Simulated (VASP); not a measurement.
# BN (Cmmm) in VASP: further runs, part 2 of 2

VASP 6.6.1. Earlier steps stand in the parts before.

### Step 3. Relaxation of cell and atoms, r2SCAN

This run uses another cell than the first one, of 18.40 Å³/atom.

The input, POSCAR:

```
BN
1.0
    2.6034859088     -2.7115959408      0.0000000000
    2.6034859088      2.7115959408      0.0000000000
    0.0000000000      0.0000000000      2.6067967638
B N
1 1
Direct
    0.5000000000      0.5000000000      0.0000000000
    0.5000000000      0.5000000000      0.5000000000
```

The input, INCAR.step1:

```
PREC     = Accurate       # precision mode
ENCUT    = 600            # plane-wave cutoff, eV
ISMEAR   = 0              # smearing method
SIGMA    = 0.02           # smearing width, eV
LREAL    = False          # projectors in reciprocal space
LASPH    = True           # aspherical terms in the spheres
NELM     = 100            # most SCF steps
GGA      = PE             # functional
ALGO     = Normal         # electronic algorithm
EDIFF    = 1E-4           # SCF threshold, eV
LWAVE    = True           # write WAVECAR
LCHARG   = False          # write CHGCAR
```

The input, INCAR.step2:

```
PREC     = Accurate       # precision mode
ENCUT    = 600            # plane-wave cutoff, eV
EDIFF    = 1E-7           # SCF threshold, eV
ISMEAR   = 0              # smearing method
SIGMA    = 0.02           # smearing width, eV
LREAL    = False          # projectors in reciprocal space
LASPH    = True           # aspherical terms in the spheres
NELM     = 100            # most SCF steps
ALGO     = Normal         # electronic algorithm
ISIF     = 3              # what is computed and relaxed
LWAVE    = False          # write WAVECAR
LCHARG   = False          # write CHGCAR
METAGGA  = R2SCAN         # meta-GGA
LMIXTAU  = True         
IBRION   = 2              # ionic algorithm
NSW      = 100            # ionic steps
EDIFFG   = -0.01          # ionic threshold
ISTART   = 1
```

The input, KPOINTS:

```
Automatic mesh
0
Gamma
  6 6 10
```

Potentials or basis: VASP PAW PBE potentials, release 64 (B, N).

Command:

```
> cat potpaw_PBE.64/B/POTCAR potpaw_PBE.64/N/POTCAR > POTCAR
> cp INCAR.step1 INCAR
> mpirun -np 1 vasp_std > vasp.out
> cp INCAR.step2 INCAR
> mpirun -np 1 vasp_std > vasp.out
```

OUTCAR:

```text
PREC = Accurate
   ENCUT = 600
   EDIFF = 1E-7
   ISMEAR = 0
   LREAL = False
   LASPH = True
   NELM = 100
   ISIF = 3
   METAGGA = R2SCAN
   IBRION = 2
   NSW = 100
   EDIFFG = -0.01
   ISTART = 1

 ion  position               nearest neighbor table
   1  0.500  0.500  0.000-   2 1.30   2 1.30
   2  0.500  0.500  0.500-   1 1.30   1 1.30

  LATTYP: Found a base centered orthorhombic cell.
 ALAT       =     5.2069718176
 B/A-ratio  =     1.0415251074
 C/A-ratio  =     0.5006358504

  Lattice vectors:

 A1 = (   2.6034859088,  -2.7115959408,   0.0000000000)
 A2 = (   2.6034859088,   2.7115959408,   0.0000000000)
 A3 = (   0.0000000000,   0.0000000000,   2.6067967638)

Analysis of symmetry for initial positions (statically):
=====================================================================
 Subroutine PRICEL returns:
 Original cell was already a primitive cell.

 Routine SETGRP: Setting up the symmetry group for a
 base centered orthorhombic supercell.

 Subroutine GETGRP returns: Found  8 space group operations
 (whereof  8 operations were pure point group operations)
 out of a pool of  8 trial point group operations.

The static configuration has the point symmetry D_2h.

Analysis of symmetry for dynamics (positions and initial velocities):
=====================================================================
 Subroutine PRICEL returns:
 Original cell was already a primitive cell.

 Routine SETGRP: Setting up the symmetry group for a
 base centered orthorhombic supercell.

 Subroutine GETGRP returns: Found  8 space group operations
 (whereof  8 operations were pure point group operations)
 out of a pool of  8 trial point group operations.

The dynamic configuration has the point symmetry D_2h.

 Subroutine INISYM returns: Found  8 space group operations
 (whereof  8 operations are pure point group operations),
 and found     1 'primitive' translations

[... 120 lines left out ...]
   LHFCALC =     F    Hartree Fock is set to
   AEXX    =    0.0000 exact exchange contribution
   IVDW    =     0    specifies the selected vdW correction
   LEPSILON=     F    determine dielectric tensor
   LRPA    =     F    only Hartree local field effects (RPA)
 conjugate gradient relaxation of ions
 non-spin polarized calculation
 Gauss-broadening in eV      SIGMA  =   0.02
  energy-cutoff  :      600.00
  volume of cell :       36.81
 maximum number of plane-waves:      1246
   NGX = 15   NGY = 15   NGZ = 11

--------------------------------------- Ionic step        1  -------------------------------------------

 number of electron       8.0000002 magnetization

 Free energy of the ion-electron system (eV)
  ---------------------------------------------------
  ext. energy  EPLUGINS =         0.00000000
  ---------------------------------------------------
  free energy    TOTEN  =       -17.57834667 eV

  energy without entropy =      -17.57834667  energy(sigma->0) =      -17.57834667

------------------------ aborting loop because EDIFF is reached ----------------------------------------

  FORCE on cell =-STRESS in cart. coord.  units (eV):
  Direction    XX          YY          ZZ          XY          YZ          ZX
  --------------------------------------------------------------------------------------
  -------------------------------------------------------------------------------------
  Total        0.0215933      0.0330395     -0.2153211      0.0000000      0.0000000      0.0000000
  in kB        0.9399655      1.4382232     -9.3730251      0.0000000      0.0000000      0.0000000
  external PRESSURE =      -2.3316121 kB  Pullay stress =       0.0000000 kB
[... 203 lines left out ...]
--------------------------------------- Ionic step        7  -------------------------------------------

 number of electron       8.0000003 magnetization

 Free energy of the ion-electron system (eV)
  ---------------------------------------------------
  ext. energy  EPLUGINS =         0.00000000
  ---------------------------------------------------
  free energy    TOTEN  =       -17.57886989 eV

  energy without entropy =      -17.57886989  energy(sigma->0) =      -17.57886989

 E-fermi :  -2.2979     XC(G=0):  -7.0592

 val. band max:       -2.4079971870   @ k =   0.5000   0.0000   0.5000
 cond. band min:       1.0541316303   @ k =   0.5000   0.0000   0.5000
 fundamental gap:      3.4621288173
 Fermi energy:        -2.2978772633

 k-point     1 :       0.0000    0.0000    0.0000
  band No.  band energies     occupation
      1     -18.8986      2.00000
      2      -9.7639      2.00000
      3      -5.7697      2.00000
      4      -5.7387      2.00000
      5       2.0086      0.00000
      6       8.2648      0.00000
      7       9.8665      0.00000
      8      10.9604      0.00000
[... 243 lines left out ...]
 k-point    24 :       0.5000    0.3333    0.1000
  band No.  band energies     occupation
      1     -18.7037      2.00000
      2      -9.8869      2.00000
      3      -6.3052      2.00000
      4      -6.0740      2.00000
      5       5.3986      0.00000
      6       6.8776      0.00000
      7       8.4154      0.00000
      8       9.2119      0.00000

 [... further k-points ...]
[... 5 lines left out ...]
  --------------------------------------------------------------------------------------
  -------------------------------------------------------------------------------------
  Total        0.0006214      0.0109395     -0.0009292     -0.0000000      0.0000000      0.0000000
  in kB        0.0264239      0.4651512     -0.0395084     -0.0000000      0.0000000      0.0000000
  external PRESSURE =       0.1506889 kB  Pullay stress =       0.0000000 kB
[... 17 lines left out ...]
  FREE ENERGIE OF THE ION-ELECTRON SYSTEM (eV)
  ---------------------------------------------------
  free  energy   TOTEN  =       -17.5788698867 eV

  energy  without entropy=      -17.5788698867  energy(sigma->0) =      -17.57886989

 reached required accuracy - stopping structural energy minimisation
```

OUTCAR.step1:

```text
PREC = Accurate
   ENCUT = 600
   ISMEAR = 0
   LREAL = False
   LASPH = True
[... 487 lines left out ...]
      2.60349      0.00000      0.00000         0.000000     -0.000000      0.000000
      2.60349      0.00000      1.30340        -0.000000      0.000000      0.000000
 -----------------------------------------------------------------------------------
    total drift:                                0.000000      0.000000      0.000000

  FREE ENERGIE OF THE ION-ELECTRON SYSTEM (eV)
  ---------------------------------------------------
  free  energy   TOTEN  =       -15.9688908789 eV

  energy  without entropy=      -15.9688908789  energy(sigma->0) =      -15.96889088
```

Wall time 4 min (1 thread of Intel Xeon 6975P-C (Granite Rapids), shared host); peak memory 0.17 GiB.

Results:

* Free energy: -17.5789 eV
* Relaxed volume: 18.84 Å³/atom
* Relaxed cell: a = 3.806 Å, b = 3.806 Å, c = 2.605 Å, α = 90.00°, β = 90.00°, γ = 92.63°
* Space group after relaxing (to 0.1 Å): Cmmm (No. 65)
* Energy gained by relaxing: 0.3 meV/atom
* Ionic steps: 7
* Pressure after relaxing: 0.0 GPa
* Band gap on the k mesh: 3.46 eV

Step by step:
```tsv
step	energy change (eV)	largest force (eV/Å)	pressure (GPa)	volume (Å³)
1	0.0000	0.0000	-0.23	36.81
2	0.0020	0.0000	1.51	36.66
3	-0.0001	0.0000	0.09	36.78
4	-0.0001	0.0000	0.08	36.82
5	-0.0002	0.0000	0.07	36.94
6	-0.0004	0.0000	0.05	37.19
7	-0.0005	0.0000	0.02	37.68
```

Final structure:
```yaml
crystal:
  lattice:
    - [2.62851, -2.75198, 0.00000]
    - [2.62851, 2.75198, 0.00000]
    - [0.00000, 0.00000, 2.60452]
  atoms:
    - { symbol: B, position: [0.50000, 0.50000, 0.00000] }
    - { symbol: N, position: [0.50000, 0.50000, 0.50000] }
```

Caveat: the PAW data sets were made with another functional, which shifts forces and pressure a little. A k mesh can miss the band edges.
